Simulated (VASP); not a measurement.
# ZnS2 (P6/mmm) in VASP: single point with PBE

Aim: the single point of ZnS2 with PBE.

Everything below comes from runs of VASP 6.6.1. Logs are shortened: lines on timing, memory, paths and dates and some standing lists are left out, and cuts for length are marked.

## Step 1: The cell of the first run

Symmetry: P6/mmm, No. 191, hexagonal system. The conventional cell has a = 4.236 Å, b = 4.236 Å, c = 4.006 Å, α = 90.00°, β = 90.00°, γ = 120.00°. Within 4.2 Å of Zn (site symmetry 6/mmm) lie 12 S at 3.16 Å and 2 Zn at 4.01 Å. S (site symmetry -6m2) has 3 S at 2.45 Å and 6 Zn at 3.16 Å within 3.2 Å.

## Step 2: Single point, PBE

File INCAR:

```
ALGO = Normal
EDIFF = 1E-6
ENCUT = 520
GGA = PE
ISIF = 2
ISMEAR = 0
LASPH = True
LCHARG = True
LELF = True
LREAL = False
LVHAR = True
LWAVE = False
NBANDS = 19
NELM = 80
PREC = Accurate
SIGMA = 0.1
```

File KPOINTS:

```
k-points
0
Gamma
  6 6 4
```

File POSCAR:

```
ZnS2
1.0
    4.2362618700      0.0000000000      0.0000000000
   -2.1181309400      3.6687104000      0.0000000000
    0.0000000000      0.0000000000      4.0059214000
Zn S
1 2
Direct
    0.0000000000      0.0000000000      0.0000000000
    0.3333333300      0.6666666700      0.5000000000
    0.6666666700      0.3333333300      0.5000000000
```

Potentials or basis: VASP PAW PBE potentials, release 64 (Zn, S).

Command:

```sh
cat potpaw_PBE.64/Zn/POTCAR potpaw_PBE.64/S/POTCAR > POTCAR
mpirun -np 1 vasp_std > vasp.out
```

OUTCAR:

```text
EDIFF = 1E-6
   ENCUT = 520
   GGA = PE
   ISIF = 2
   ISMEAR = 0
   LASPH = True
   LREAL = False
   NELM = 80
   PREC = Accurate

 ion  position               nearest neighbor table
   1  0.000  0.000  0.000-
   2  0.333  0.667  0.500-   3 2.45   3 2.45   3 2.45
   3  0.667  0.333  0.500-   2 2.45   2 2.45   2 2.45

  LATTYP: Found a hexagonal cell.
 ALAT       =     4.2362618700
 C/A-ratio  =     0.9456264799

  Lattice vectors:

 A1 = (   4.2362618700,   0.0000000000,   0.0000000000)
 A2 = (  -2.1181309400,   3.6687104000,   0.0000000000)
 A3 = (   0.0000000000,   0.0000000000,   4.0059214000)

Analysis of symmetry for initial positions (statically):
=====================================================================
 Subroutine PRICEL returns:
 Original cell was already a primitive cell.

 Routine SETGRP: Setting up the symmetry group for a
 hexagonal supercell.

 Subroutine GETGRP returns: Found 24 space group operations
 (whereof 24 operations were pure point group operations)
 out of a pool of 24 trial point group operations.

The static configuration has the point symmetry D_6h.

Analysis of symmetry for dynamics (positions and initial velocities):
=====================================================================
 Subroutine PRICEL returns:
 Original cell was already a primitive cell.

 Routine SETGRP: Setting up the symmetry group for a
 hexagonal supercell.

 Subroutine GETGRP returns: Found 24 space group operations
 (whereof 24 operations were pure point group operations)
 out of a pool of 24 trial point group operations.

The dynamic configuration has the point symmetry D_6h.

 Subroutine INISYM returns: Found 24 space group operations
 (whereof 24 operations are pure point group operations),
 and found     1 'primitive' translations

----------------------------------------------------------------------------------------

                                     Primitive cell

  volume of cell :      62.2585

  direct lattice vectors                    reciprocal lattice vectors
     4.236261870  0.000000000  0.000000000     0.236057173  0.136287672  0.000000000
    -2.118130940  3.668710400  0.000000000     0.000000000  0.272575344  0.000000000
     0.000000000  0.000000000  4.005921400     0.000000000  0.000000000  0.249630460
[... 78 lines left out ...]
   LSORBIT =      F    spin-orbit coupling
   LASPH  =      T    aspherical Exc in radial PAW
   ENCUT  =  520.0 eV  38.22 Ry    6.18 a.u.   7.88  7.88  7.45*2*pi/ulx,y,z
   NELM   =     80;   NELMIN=  2; NELMDL= -5     # of ELM steps
   EDIFF  = 0.1E-05   stopping-criterion for ELM
   LREAL  =      F    real-space projection
   EDIFFG = 0.1E-04   stopping-criterion for IOM
   NSW    =      0    number of steps for IOM
   IBRION =     -1    ionic relax: 0-MD 1-quasi-New 2-CG
   NFREE  =      0    steps in history (QN), initial steepest desc. (CG)
   ISIF   =      2    stress and relaxation
   ISYM   =      2    0-nonsym 1-usesym 2-fastsym
   POTIM  = 0.5000    time-step for ionic-motion
   TEBEG  =    0.0;   TEEND  =   0.0 temperature during run
   PSTRESS=    0.0 pullay stress
   NELECT =      24.0000    total number of electrons
   NUPDOWN=      -1.0000    fix difference up-down
   EMIN   =  10.00;   EMAX   =-10.00  energy-range for DOS
   EFERMI =   0.00;   METHOD = LEGACY
   ISMEAR =     0;   SIGMA  =   0.10  broadening in eV -4-tet -1-fermi 0-gaus
   EFERMI_NEDOS =   21; number of points for ismear=-14 and -15
   IALGO  =     38    algorithm
   IMIX   =      4    mixing-type and parameters
     AMIX     =   0.40;   BMIX     =  1.00
     AMIX_MAG =   1.60;   BMIX_MAG =  1.00
  volume/ion in A,a.u.               =      20.75       140.05
  Fermi-wavevector in a.u.,A,eV,Ry     =   1.191459  2.251531 19.314478  1.419574
  Thomas-Fermi vector in A             =   2.327520
   LORBIT       =      0    0 simple, 1 ext, 2 COOP (PROOUT), +10 PAW based schemes
   GGA     = PE    functional components
   LHFCALC =     F    Hartree Fock is set to
   AEXX    =    0.0000 exact exchange contribution
   IVDW    =     0    specifies the selected vdW correction
   LEPSILON=     F    determine dielectric tensor
   LRPA    =     F    only Hartree local field effects (RPA)
 non-spin polarized calculation
 Gauss-broadening in eV      SIGMA  =   0.10
  energy-cutoff  :      520.00
  volume of cell :       62.26
 maximum number of plane-waves:      1704
 NGX is ok and might be reduce to    32
   NGX = 15   NGY = 15   NGZ = 15

 number of electron      23.9999998 magnetization

 Free energy of the ion-electron system (eV)
  ---------------------------------------------------
  ext. energy  EPLUGINS =         0.00000000
  ---------------------------------------------------
  free energy    TOTEN  =        -7.33581754 eV

  energy without entropy =       -7.32562258  energy(sigma->0) =       -7.33072006

 E-fermi :   3.4764     XC(G=0):  -9.7221

 val. band max:        3.2772417148   @ k =   0.1667  -0.0000   0.0000
 cond. band min:       3.5066775824   @ k =   0.1667  -0.0000   0.0000
 fundamental gap:      0.2294358676
 Fermi energy:         3.4763549319

 k-point     1 :       0.0000    0.0000    0.0000
  band No.  band energies     occupation
      1     -11.9514      2.00000
      2      -6.0324      2.00000
      3      -3.1355      2.00000
      4      -3.1355      2.00000
      5      -3.0684      2.00000
      6      -3.0044      2.00000
[... 439 lines left out ...]
      6      -2.9899      2.00000
[... 11 lines left out ...]
     18      13.3362      0.00000
     19      15.2794      0.00000

------------------------ aborting loop because EDIFF is reached ----------------------------------------

  FORCE on cell =-STRESS in cart. coord.  units (eV):
  Direction    XX          YY          ZZ          XY          YZ          ZX
  --------------------------------------------------------------------------------------
  -------------------------------------------------------------------------------------
  Total       -0.2227314     -0.2227314     -2.6480159      0.0000000     -0.0000000      0.0000000
  in kB       -5.7318318     -5.7318318    -68.1447675      0.0000000     -0.0000000      0.0000000
  external PRESSURE =     -26.5361437 kB  Pullay stress =       0.0000000 kB

 VOLUME and BASIS-vectors are now :
 -----------------------------------------------------------------------------
  energy-cutoff  :      520.00
  volume of cell :       62.26
      direct lattice vectors                 reciprocal lattice vectors
     4.236261870  0.000000000  0.000000000     0.236057173  0.136287672  0.000000000
    -2.118130940  3.668710400  0.000000000     0.000000000  0.272575344  0.000000000
     0.000000000  0.000000000  4.005921400     0.000000000  0.000000000  0.249630460

 POSITION                                       TOTAL-FORCE (eV/Angst)
 -----------------------------------------------------------------------------------
      0.00000      0.00000      0.00000        -0.000000     -0.000000     -0.000000
     -0.00000      2.44581      2.00296        -0.000000      0.000000     -0.000000
      2.11813      1.22290      2.00296         0.000000     -0.000000      0.000000
 -----------------------------------------------------------------------------------
    total drift:                               -0.000000      0.000000     -0.000000

  FREE ENERGIE OF THE ION-ELECTRON SYSTEM (eV)
  ---------------------------------------------------
  free  energy   TOTEN  =        -7.3358175356 eV

  energy  without entropy=       -7.3256225840  energy(sigma->0) =       -7.33072006
```

Wall time 26 s (1 thread of AMD EPYC 7R43 (Zen 3), shared host); peak memory 0.15 GiB.

Results:

| Item | Value |
| --- | --- |
| Free energy | -7.3358 eV |
| Pressure | -2.7 GPa |
| Band gap on the k mesh | zero (band 12 reaches 4.07 eV, above the bottom of band 13 at 2.52 eV) |

Stress tensor (GPa, compression positive):
```
-0.57  0.00  0.00
 0.00 -0.57  0.00
 0.00  0.00 -6.81
```

Levels at points of the mesh, in eV from the Fermi level:
| k point | band 9 | band 10 | band 11 | band 12 | band 13 | band 14 | band 15 | band 16 |
| --- | --- | --- | --- | --- | --- | --- | --- | --- |
| (0.00, 0.00, 0.00) | -4.87 | -3.84 | -1.91 | -0.92 | -0.92 | 0.57 | 5.25 | 8.15 |
| (0.50, 0.00, 0.00) | -4.66 | -2.35 | -1.35 | 0.59 | 1.21 | 2.44 | 2.83 | 5.45 |
| (0.00, 0.00, 0.50) | -4.90 | -4.90 | -0.28 | -0.28 | -0.25 | 2.07 | 3.55 | 5.63 |
| (0.50, 0.00, 0.50) | -4.30 | -3.89 | -3.35 | 0.10 | 1.35 | 2.50 | 3.38 | 4.47 |

Caveat: the k points lie up to 0.39 Å⁻¹ apart.
